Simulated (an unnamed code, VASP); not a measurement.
# Two plane-wave programs on B16N16O

```
B N O
1.0
    -3.62411    3.62411   -3.62411
     3.62411    3.62411    3.62411
     3.62411   -3.62411   -3.62411
B N O
16 16 1
Direct
  0.97363 0.99959 0.97662
  0.00577 0.25612 0.74836
  0.01783 0.50997 0.50467
  0.00525 0.74419 0.23976
  0.23402 0.99959 0.71623
  0.26070 0.25506 0.49521
  0.25169 0.48926 0.25007
  0.28119 0.73190 0.02379
  0.51029 0.99962 0.51012
  0.54896 0.26742 0.29156
  0.50747 0.48926 0.99429
  0.49715 0.74419 0.74785
  0.76751 0.99962 0.25289
  0.75261 0.25506 0.00330
  0.76207 0.50997 0.76043
  0.74924 0.74311 0.49183
  0.01408 0.99962 0.23938
  0.99090 0.25591 0.99455
  0.01996 0.51884 0.76256
  0.99562 0.74331 0.47716
  0.17124 0.99942 0.91384
  0.25195 0.25592 0.73350
  0.25650 0.49962 0.49911
  0.26243 0.73928 0.26037
  0.49678 0.99962 0.75668
  0.52279 0.25998 0.52074
  0.50070 0.48037 0.24330
  0.51777 0.73928 0.00503
  0.75748 0.99961 0.50008
  0.77814 0.25998 0.26539
  0.75651 0.49962 0.99911
  0.73456 0.74331 0.73822
  0.35371 0.99970 0.09631
```

Alike in both runs: task single point; functional PBE0; k mesh 1 × 1 × 1; occupations fermi-dirac, width 0.01 eV; no spin polarisation.

|  | VASP | unnamed code |
| --- | --- | --- |
| version | VASP 6.6.1 | unnamed code |
| potentials or method | VASP PAW PBE potentials, release 64 (B, N, O) | plane-wave PAW DFT |
| plane-wave cutoff (eV) | 520 | 420 |
| valence electrons in the cell | 134 | 134 |

```tsv
	VASP	unnamed code	unnamed code less VASP
gap on the k mesh at the Fermi level (eV)	4.92	4.77	-0.150
rms of the force components (eV/Å)	0.049	0.093	+0.0438
```

Atom by atom the forces differ by 0.045 eV/Å (rms over components). The unnamed code's warnings: structure snapped to symmetry.

The k mesh is coarse, so the values compare programs but aren't converged.

How long it took:

- unnamed code: 5.5 s of wall time on 8 threads of an Arm Neoverse V1, started by `dft run input.yaml --threads 8 --pin off --max-ram 19783MiB --backend cpu --events-out ev --progress --plain --runs-dir out`.

Each time is that of a single run on a shared host, so it is rough. A time includes anything else that the run computed. The unnamed code was a development build. These times show the scale of the cost.
